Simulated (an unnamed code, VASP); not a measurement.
# Two plane-wave programs on CoO

```
CELL_PARAMETERS angstrom
1.42888 0.82497 2.30079
-1.42888 0.82497 2.30079
0.00000 -1.64993 2.30079
ATOMIC_POSITIONS crystal
Co 0.00000 0.00000 0.00000
O 0.50000 0.50000 0.50000
```

Alike in both runs: task single point; functional PBE; k mesh 12 × 12 × 12; occupations gaussian, width 0.02 eV; collinear spin; Hubbard terms Co d U = 3.32 eV.

|  | VASP | unnamed code |
| --- | --- | --- |
| version | VASP 6.6.1 | unnamed code |
| potentials or method | VASP PAW PBE potentials, release 64 (Co_sv, O) | scalar-relativistic, plane waves, PAW |
| plane-wave cutoff (eV) | 700 | 420 |
| valence electrons in the cell | 23 | 23 |

The unnamed code gave:

- net moment per atom (μB): 1.50
- size of the moment on the site where the two differ most (μB): 2.53

Problem. What did VASP give for the same quantities?

Solution. net moment per atom (μB): 1.50; size of the moment on the site where the two differ most (μB): 2.66.

Site moments also hang on the region over which each program counts them. The programs project onto different local orbitals, so the same U acts differently, and such runs can settle in different states. The unnamed code's warnings: look outside group, minimisation memory short, stability check not made.
